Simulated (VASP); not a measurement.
# Rh (Fd-3m) in VASP: further runs

Rh is run at these levels: PBE; tasks: single point, relaxation of cell and atoms.

Program: VASP 6.6.1. These are calculated values, not measurements. Logs are shortened: lines on timing, memory, paths and dates and some standing lists are left out, and cuts for length are marked.

### Step 1. The cell of the first run

Symmetry: Fd-3m, No. 227, cubic system. Conventional cell: a = 5.512 Å, b = 5.512 Å, c = 5.512 Å, α = 90.00°, β = 90.00°, γ = 90.00°. Within 3.2 Å of Rh (site symmetry -43m) lie 4 Rh at 2.39 Å.

This isn't the form of Rh at room conditions, which is fcc.

### Step 2. Single point, PBE

File INCAR:

```
PREC = Accurate ; ENCUT = 520
EDIFF = 1E-6 ; ISMEAR = 0
SIGMA = 0.1 ; LREAL = F
LASPH = T ; NELM = 60
ALGO = Fast ; ISIF = 2
LWAVE = F ; LCHARG = F
GGA = PE ; NBANDS = 22
```

File KPOINTS:

```
regular mesh
0
Gamma
  18 18 18
```

File POSCAR:

```
Rh
1.0
    0.0000000000      2.7559354434      2.7559354434
    2.7559354434      0.0000000000      2.7559354434
    2.7559354434      2.7559354434      0.0000000000
Rh
2
Direct
    0.0000000000      0.0000000000      0.0000000000
    0.2500000000      0.2500000000      0.2500000000
```

Potentials or basis: VASP PAW PBE potentials, release 64 (Rh_pv).

Run with:

```bash
$ cat potpaw_PBE.64/Rh_pv/POTCAR > POTCAR
$ mpirun -np 1 vasp_std > vasp.out
```

OUTCAR:

```text
PREC = Accurate
   ENCUT = 520
   EDIFF = 1E-6
   ISMEAR = 0
   LREAL = F
   LASPH = T
   NELM = 60
   ISIF = 2
   GGA = PE

 ion  position               nearest neighbor table
   1  0.000  0.000  0.000-   2 2.39   2 2.39   2 2.39   2 2.39
   2  0.250  0.250  0.250-   1 2.39   1 2.39   1 2.39   1 2.39

  LATTYP: Found a face centered cubic cell.
 ALAT       =     5.5118708868

  Lattice vectors:

 A1 = (   0.0000000000,   2.7559354434,   2.7559354434)
 A2 = (   2.7559354434,   0.0000000000,   2.7559354434)
 A3 = (   2.7559354434,   2.7559354434,   0.0000000000)

Analysis of symmetry for initial positions (statically):
=====================================================================
 Subroutine PRICEL returns:
 Original cell was already a primitive cell.

 Routine SETGRP: Setting up the symmetry group for a
 face centered cubic supercell.

 Subroutine GETGRP returns: Found 48 space group operations
 (whereof 24 operations were pure point group operations)
 out of a pool of 48 trial point group operations.

The static configuration has the point symmetry T_d .
 The point group associated with its full space group is O_h .

Analysis of symmetry for dynamics (positions and initial velocities):
=====================================================================
 Subroutine PRICEL returns:
 Original cell was already a primitive cell.

 Routine SETGRP: Setting up the symmetry group for a
 face centered cubic supercell.

 Subroutine GETGRP returns: Found 48 space group operations
 (whereof 24 operations were pure point group operations)
 out of a pool of 48 trial point group operations.

The dynamic configuration has the point symmetry T_d .
 The point group associated with its full space group is O_h .

 Subroutine INISYM returns: Found 48 space group operations
 (whereof 24 operations are pure point group operations),
 and found     1 'primitive' translations

----------------------------------------------------------------------------------------

                                     Primitive cell

  volume of cell :      41.8637

  direct lattice vectors                    reciprocal lattice vectors
     0.000000000  2.755935443  2.755935443    -0.181426601  0.181426601  0.181426601
     2.755935443  0.000000000  2.755935443     0.181426601 -0.181426601  0.181426601
     2.755935443  2.755935443  0.000000000     0.181426601  0.181426601 -0.181426601

  length of vectors
     3.897481281  3.897481281  3.897481281     0.314240091  0.314240091  0.314240091

  position of ions in fractional coordinates (direct lattice)
     0.000000000  0.000000000  0.000000000
     0.250000000  0.250000000  0.250000000

  ion indices of the primitive-cell ions
   primitive index   ion index
                 1           1
                 2           2

----------------------------------------------------------------------------------------

 KPOINTS: regular mesh

Automatic generation of k-mesh.
 Grid dimensions read from file:
 generate k-points for:   18   18   18

 Generating k-lattice:

  Cartesian coordinates                     Fractional coordinates (reciprocal lattice)
    -0.010079256  0.010079256  0.010079256     0.055555556  0.000000000  0.000000000
     0.010079256 -0.010079256  0.010079256     0.000000000  0.055555556  0.000000000
     0.010079256  0.010079256 -0.010079256     0.000000000  0.000000000  0.055555556

  Length of vectors
     0.017457783  0.017457783  0.017457783

  Shift w.r.t. Gamma in fractional coordinates (k-lattice)
     0.000000000  0.000000000  0.000000000

 Subroutine IBZKPT returns following result:
 ===========================================

 Found    195 irreducible k-points:

 Following reciprocal coordinates:
            Coordinates               Weight
  0.000000  0.000000  0.000000      1.000000
  0.055556  0.000000  0.000000      8.000000
  0.111111  0.000000  0.000000      8.000000
  0.166667  0.000000  0.000000      8.000000
  0.222222  0.000000  0.000000      8.000000
  0.277778  0.000000  0.000000      8.000000
[... 16 lines left out ...]
 -0.277778  0.055556  0.000000     24.000000
 -0.222222  0.055556  0.000000     24.000000
 [... further k-points ...]
   k-points           NKPTS =    195   k-points in BZ     NKDIM =    195   number of bands    NBANDS=     22
   number of dos      NEDOS =    301   number of ions     NIONS =      2
   total plane-waves  NPLWV =  27000
   dimension x,y,z NGX =    30 NGY =   30 NGZ =   30
   dimension x,y,z NGXF=    60 NGYF=   60 NGZF=   60
   ions per type =               2
   NGX,Y,Z   is equivalent  to a cutoff of  12.80, 12.80, 12.80 a.u.
   NGXF,Y,Z  is equivalent  to a cutoff of  25.59, 25.59, 25.59 a.u.
 SYSTEM =  unknown system
   PREC   = accura    normal or accurate (medium, high low for compatibility)
   ISTART =      0    job   : 0-new  1-cont  2-samecut
   ICHARG =      2    charge: 1-file 2-atom 10-const
   ISPIN  =      1    spin polarized calculation?
   LNONCOLLINEAR =      F non collinear calculations
   LSORBIT =      F    spin-orbit coupling
   LASPH  =      T    aspherical Exc in radial PAW
   ENCUT  =  520.0 eV  38.22 Ry    6.18 a.u.   7.25  7.25  7.25*2*pi/ulx,y,z
   NELM   =     60;   NELMIN=  2; NELMDL= -5     # of ELM steps
   EDIFF  = 0.1E-05   stopping-criterion for ELM
   LREAL  =      F    real-space projection
   EDIFFG = 0.1E-04   stopping-criterion for IOM
   NSW    =      0    number of steps for IOM
   IBRION =     -1    ionic relax: 0-MD 1-quasi-New 2-CG
   NFREE  =      0    steps in history (QN), initial steepest desc. (CG)
   ISIF   =      2    stress and relaxation
   ISYM   =      2    0-nonsym 1-usesym 2-fastsym
   POTIM  = 0.5000    time-step for ionic-motion
   TEBEG  =    0.0;   TEEND  =   0.0 temperature during run
   PSTRESS=    0.0 pullay stress
   NELECT =      30.0000    total number of electrons
   NUPDOWN=      -1.0000    fix difference up-down
   EMIN   =  10.00;   EMAX   =-10.00  energy-range for DOS
   EFERMI =   0.00;   METHOD = LEGACY
   ISMEAR =     0;   SIGMA  =   0.10  broadening in eV -4-tet -1-fermi 0-gaus
   EFERMI_NEDOS =   21; number of points for ismear=-14 and -15
   IALGO  =     68    algorithm
   IMIX   =      4    mixing-type and parameters
     AMIX     =   0.40;   BMIX     =  1.00
     AMIX_MAG =   1.60;   BMIX_MAG =  1.00
  volume/ion in A,a.u.               =      20.93       141.25
  Fermi-wavevector in a.u.,A,eV,Ry     =   1.464995  2.768440 29.200974  2.146211
  Thomas-Fermi vector in A             =   2.580905
   LORBIT       =      0    0 simple, 1 ext, 2 COOP (PROOUT), +10 PAW based schemes
   GGA     = PE    functional components
   LHFCALC =     F    Hartree Fock is set to
   AEXX    =    0.0000 exact exchange contribution
   IVDW    =     0    specifies the selected vdW correction
   LEPSILON=     F    determine dielectric tensor
   LRPA    =     F    only Hartree local field effects (RPA)
 non-spin polarized calculation
 RMM-DIIS sequential band-by-band and
 Gauss-broadening in eV      SIGMA  =   0.10
  energy-cutoff  :      520.00
  volume of cell :       41.86
 maximum number of plane-waves:      1158
 NGX is ok and might be reduce to    30

 number of electron      29.9999997 magnetization

 Free energy of the ion-electron system (eV)
  ---------------------------------------------------
  ext. energy  EPLUGINS =         0.00000000
  ---------------------------------------------------
  free energy    TOTEN  =       -12.30732123 eV

  energy without entropy =      -12.29083013  energy(sigma->0) =      -12.29907568

 E-fermi :   6.3611     XC(G=0): -11.1165

 val. band max:        6.3586377201   @ k =   0.5000   0.1111   0.0556
 cond. band min:       6.3628540913   @ k =   0.1667   0.1667   0.0000
 fundamental gap:      0.0042163712
 Fermi energy:         6.3611336529

 k-point     1 :       0.0000    0.0000    0.0000
  band No.  band energies     occupation
      1     -40.7460      2.00000
      2     -40.7460      2.00000
      3     -40.7460      2.00000
      4     -40.1364      2.00000
      5     -40.1364      2.00000
      6     -40.1364      2.00000
[... 14 lines left out ...]
     21      19.0599      0.00000
     22      19.2311      0.00000

 k-point     2 :       0.0556    0.0000    0.0000
  band No.  band energies     occupation
      1     -40.7481      2.00000
      2     -40.7481      2.00000
      3     -40.7454      2.00000
      4     -40.1373      2.00000
      5     -40.1343      2.00000
      6     -40.1343      2.00000
[... 14 lines left out ...]
     21      18.7599      0.00000
     22      19.4859      0.00000

 k-point     3 :       0.1111    0.0000    0.0000
  band No.  band energies     occupation
      1     -40.7541      2.00000
      2     -40.7541      2.00000
      3     -40.7436      2.00000
      4     -40.1397      2.00000
      5     -40.1281      2.00000
      6     -40.1281      2.00000
[... 14 lines left out ...]
     21      18.2781      0.00000
     22      19.8643      0.00000

 k-point     4 :       0.1667    0.0000    0.0000
  band No.  band energies     occupation
      1     -40.7630      2.00000
      2     -40.7630      2.00000
      3     -40.7409      2.00000
      4     -40.1434      2.00000
      5     -40.1190      2.00000
      6     -40.1190      2.00000
[... 14 lines left out ...]
     21      17.8367      0.00000
     22      20.3072      0.00000

 k-point     5 :       0.2222    0.0000    0.0000
  band No.  band energies     occupation
      1     -40.7735      2.00000
      2     -40.7735      2.00000
      3     -40.7375      2.00000
      4     -40.1479      2.00000
      5     -40.1081      2.00000
      6     -40.1081      2.00000
[... 417 lines left out ...]
 k-point    22 :      -0.3333    0.0556    0.0000
  band No.  band energies     occupation
      1     -40.8091      2.00000
      2     -40.7955      2.00000
      3     -40.7187      2.00000
      4     -40.1690      2.00000
      5     -40.0854      2.00000
      6     -40.0724      2.00000
[... 14 lines left out ...]
     21      16.9361      0.00000
     22      19.8163      0.00000

 k-point    23 :      -0.2778    0.0556    0.0000
  band No.  band energies     occupation
      1     -40.7999      2.00000
      2     -40.7854      2.00000
      3     -40.7232      2.00000
      4     -40.1635      2.00000
      5     -40.0958      2.00000
      6     -40.0817      2.00000
[... 14 lines left out ...]
     21      17.1538      0.00000
     22      19.8081      0.00000

 k-point    24 :      -0.2222    0.0556    0.0000
  band No.  band energies     occupation
      1     -40.7887      2.00000
      2     -40.7745      2.00000
      3     -40.7283      2.00000
      4     -40.1573      2.00000
      5     -40.1070      2.00000
      6     -40.0930      2.00000
[... 14 lines left out ...]
     21      17.6255      0.00000
     22      19.8560      0.00000

 [... further k-points ...]

------------------------ aborting loop because EDIFF is reached ----------------------------------------

  FORCE on cell =-STRESS in cart. coord.  units (eV):
  Direction    XX          YY          ZZ          XY          YZ          ZX
  --------------------------------------------------------------------------------------
  -------------------------------------------------------------------------------------
  Total        0.0254363      0.0254363      0.0254363      0.0000000      0.0000000      0.0000000
  in kB        0.9734809      0.9734809      0.9734809      0.0000000      0.0000000      0.0000000
  external PRESSURE =       0.9734809 kB  Pullay stress =       0.0000000 kB

 VOLUME and BASIS-vectors are now :
 -----------------------------------------------------------------------------
  energy-cutoff  :      520.00
  volume of cell :       41.86
      direct lattice vectors                 reciprocal lattice vectors
     0.000000000  2.755935443  2.755935443    -0.181426601  0.181426601  0.181426601
     2.755935443  0.000000000  2.755935443     0.181426601 -0.181426601  0.181426601
     2.755935443  2.755935443  0.000000000     0.181426601  0.181426601 -0.181426601

 POSITION                                       TOTAL-FORCE (eV/Angst)
 -----------------------------------------------------------------------------------
      0.00000      0.00000      0.00000         0.000000      0.000000      0.000000
      1.37797      1.37797      1.37797        -0.000000     -0.000000     -0.000000
 -----------------------------------------------------------------------------------
    total drift:                                0.000000     -0.000000      0.000000

  FREE ENERGIE OF THE ION-ELECTRON SYSTEM (eV)
  ---------------------------------------------------
  free  energy   TOTEN  =       -12.3073212323 eV

  energy  without entropy=      -12.2908301280  energy(sigma->0) =      -12.29907568
```

It took 77 s on 1 thread of Intel Xeon 6975P-C (Granite Rapids), shared host; peak memory 0.26 GiB.

What came out:

| Quantity | Value |
| --- | --- |
| Free energy | -12.3073 eV |
| Pressure | 0.1 GPa |
| Band gap on the k mesh | zero (bands 15 and 16 overlap by 1.19 eV) |

### Step 3. Relaxation of cell and atoms, PBE

This run uses another cell than the first one, of 20.84 Å³/atom.

File INCAR:

```
  PREC = Accurate
  ENCUT = 600
  EDIFF = 1E-6
  ISMEAR = 0
  SIGMA = 0.1
  LREAL = False
  LASPH = True
  NELM = 80
  ALGO = Fast
  ISIF = 3
  LWAVE = False
  LCHARG = False
  GGA = PE
  IBRION = 2
  NSW = 100
  EDIFFG = -0.01
```

File KPOINTS:

```
Automatic mesh
0
Gamma
  18 18 18
```

File POSCAR:

```
Rh
1.0
    0.0000000000      2.7519665641      2.7519665641
    2.7519665641      0.0000000000      2.7519665641
    2.7519665641      2.7519665641      0.0000000000
Rh
2
Direct
    0.0000000000      0.0000000000      0.0000000000
    0.2500000000      0.2500000000      0.2500000000
```

Potentials or basis: VASP PAW PBE potentials, release 64 (Rh_pv).

Run with:

```bash
$ cat potpaw_PBE.64/Rh_pv/POTCAR > POTCAR
$ mpirun -np 1 vasp_std > vasp.out
```

Run time: 2.1 min. Hardware: 1 thread of Intel Xeon 6975P-C (Granite Rapids), shared host; peak memory 0.3 GiB.

Results (log left out):

- Free energy: -12.3065 eV
- Relaxed volume: 20.94 Å³/atom
- Relaxed cell: a = 3.898 Å, b = 3.898 Å, c = 3.898 Å, α = 60.00°, β = 60.00°, γ = 60.00°
- Space group after relaxing (to 0.1 Å): Fd-3m (No. 227)
- Energy gained by relaxing: 0.2 meV/atom
- Ionic steps: 3
- Pressure after relaxing: 0.0 GPa
- Band gap on the k mesh: zero (bands 15 and 16 overlap by 1.19 eV)

The path:
| step | energy change (eV) | largest force (eV/Å) | pressure (GPa) | volume (Å³) |
| --- | --- | --- | --- | --- |
| 1 | 0.0000 | 0.0000 | 0.74 | 41.68 |
| 2 | 0.0011 | 0.0000 | -1.27 | 42.27 |
| 3 | -0.0004 | 0.0000 | -0.05 | 41.89 |

Final structure:
```cif
data_structure
_symmetry_space_group_name_H-M 'P 1'
_symmetry_Int_Tables_number 1
_cell_length_a 3.8982
_cell_length_b 3.8982
_cell_length_c 3.8982
_cell_angle_alpha 60.000
_cell_angle_beta 60.000
_cell_angle_gamma 60.000
_cell_volume 41.89
loop_
_atom_site_label
_atom_site_type_symbol
_atom_site_fract_x
_atom_site_fract_y
_atom_site_fract_z
_atom_site_occupancy
Rh1 Rh 0.00000 0.00000 0.00000 1
Rh2 Rh 0.25000 0.25000 0.25000 1
```

Levels at points of the mesh, in eV from the Fermi level:
| k point | band 12 | band 13 | band 14 | band 15 | band 16 | band 17 | band 18 | band 19 |
| --- | --- | --- | --- | --- | --- | --- | --- | --- |
| (0.00, 0.00, 0.00) | -3.88 | -1.43 | -1.43 | -1.43 | 0.35 | 0.35 | 12.51 | 12.70 |
| (0.50, 0.00, 0.00) | -3.66 | -0.92 | -0.92 | -0.67 | 0.04 | 0.04 | 1.83 | 9.40 |
| (0.50, 0.50, 0.00) | -2.18 | -2.10 | -2.10 | 0.29 | 0.29 | 2.30 | 2.30 | 4.77 |
